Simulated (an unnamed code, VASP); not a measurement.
LiReH6: VASP beside the unnamed code

```
Li Re H
1.0
     4.15613    0.00000    0.00000
     0.00000    4.15613    0.00000
     0.00000    0.00000    4.15613
Li Re H
1 1 6
Direct
  0.50000 0.50000 0.50000
  0.00000 0.00000 0.00000
  0.00000 0.50000 0.74568
  0.50000 0.25432 0.00000
  0.74568 0.00000 0.50000
  0.00000 0.50000 0.25432
  0.50000 0.74568 0.00000
  0.25432 0.00000 0.50000
```

Change from the starting cell: species swapped into the V6CoIr type (Pm-3, No. 200).

Alike in both runs: task relaxation of cell and atoms; functional PBE; k mesh 4 × 4 × 4; occupations gaussian, width 0.1 eV; no spin polarisation.

|  | VASP | unnamed code |
| --- | --- | --- |
| version | VASP 6.6.1 | unnamed code |
| potentials or method | VASP PAW PBE potentials, release 64 (Li_sv, Re, H), cutoff 600 eV | scalar-relativistic, plane waves, PAW |
| valence electrons in the cell | 16 | 24 |

|  | VASP | unnamed code | unnamed code less VASP |
| --- | --- | --- | --- |
| gap on the k mesh at the Fermi level, each at its own relaxed structure (eV) | none | none | - |
| relaxed volume (Å³/atom) | 5.47 | 5.44 | -0.030 |
| relaxed cell length with the largest relative difference (Å) | 3.524 | 3.518 | -0.0065 |

A gap of «none» marks a metal or a gap that the smearing closes. VASP's potentials hold 16 valence electrons a cell and the unnamed code's 24, so a difference there can come from the potentials and not from the codes.

The k mesh is coarse, so the values compare programs but aren't converged. Neither program's run includes spin-orbit coupling. Noted on VASP's run: the cutoff is short for stress, so the pressure is rough; the volume moved by over 15 %.

Cost of the runs:

|  | VASP | unnamed code |
| --- | --- | --- |
| wall time | not given | 14 s |
| run on | 1 core | 1 thread |
| processor | Intel Xeon Platinum 8259CL (Skylake/Cascade Lake) | Arm Neoverse N1 |
| launch command | `mpirun -np 1 vasp_std > vasp.out` | `dft run input.yaml --threads 1 --pin off --max-ram 2048MiB --backend cpu --events-out ev --progress --plain --runs-dir out` |

Each run was timed once on a shared host, so it is rough. The unnamed code's time covers its whole relaxation, of 7 steps. The unnamed code was a development build. These times show the scale of the cost.
